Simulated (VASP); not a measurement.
Wanted: the native input for a VASP 6.6.1 run.

| Property | Result |
| --- | --- |
| Task | single point |
| Functional | PBE-based screened hybrid with 35 % exact exchange |
| Potentials or basis | VASP PAW PBE potentials, release 64 (Sr_sv, Te) |
| Cutoff | 400 eV |
| k mesh | 4 × 4 × 4 |
| Occupations | gaussian, width 0.01 eV |
| Spin | no spin polarisation |
| Dipole correction | no |
| Grid for exact exchange (PRECFOCK) | Normal |
| Share of exact exchange | 0.35 |
| Further INCAR settings | ALGO = Normal; EDIFF = 1e-06; NBANDS = 15 |
| Screening parameter | 0.1 1/Å |

The system is SrTe.

```xyz
2
Lattice="4.0790 0.0000 0.0000 0.0000 4.0790 0.0000 0.0000 0.0000 4.0790" Properties=species:S:1:pos:R:3 pbc="T T T"
Sr    0.0000    0.0000    0.0000
Te    2.0395    2.0395    2.0395
```

The input as run:

POSCAR

```
SrTe
1.0
    4.0789690153      0.0000000000      0.0000000000
    0.0000000000      4.0789690153      0.0000000000
    0.0000000000      0.0000000000      4.0789690153
Sr Te
1 1
Direct
    0.0000000000      0.0000000000      0.0000000000
    0.5000000000      0.5000000000      0.5000000000
```

INCAR.step1

```
  PREC = Accurate
  ENCUT = 400
  EDIFF = 1E-5
  ISMEAR = 0
  SIGMA = 0.01
  LREAL = F
  LASPH = T
  NELM = 120
  ALGO = Normal
  ISIF = 2
  LWAVE = T
  LCHARG = F
  GGA = PE
  NBANDS = 15
  GGA_COMPAT = F
```

INCAR.step2

```
  PREC = Accurate
  ENCUT = 400
  EDIFF = 1E-6
  ISMEAR = 0
  SIGMA = 0.01
  LREAL = F
  LASPH = T
  NELM = 120
  ALGO = Normal
  ISIF = 2
  LWAVE = F
  LCHARG = F
  GGA = PE
  LHFCALC = T
  AEXX = 0.35
  HFSCREEN = 0.1
  PRECFOCK = Normal
  ISTART = 1
  NBANDS = 15
  GGA_COMPAT = F
```

KPOINTS

```
Automatic mesh
0
Gamma
  4 4 4
```

Potentials or basis: VASP PAW PBE potentials, release 64 (Sr_sv, Te).

Command:

```console
$ cat potpaw_PBE.64/Sr_sv/POTCAR potpaw_PBE.64/Te/POTCAR > POTCAR
$ cp INCAR.step1 INCAR
$ mpirun -np 1 vasp_std > vasp.out
$ cp INCAR.step2 INCAR
$ mpirun -np 1 vasp_std > vasp.out
```

Results of the run:

```json
{"Pressure": "-0.6 GPa", "Band gap on the k mesh": "1.79 eV"}
```

Caveat: the structure was generated, so it needn't be the stable form of SrTe; the PAW data sets were made with another functional, which shifts forces and pressure a little; spin-orbit coupling is left out, which moves the levels of the heavy elements.

Run time: 10 min on 1 thread of Intel Xeon 8259CL (shared host), peak memory 0.26 GiB.
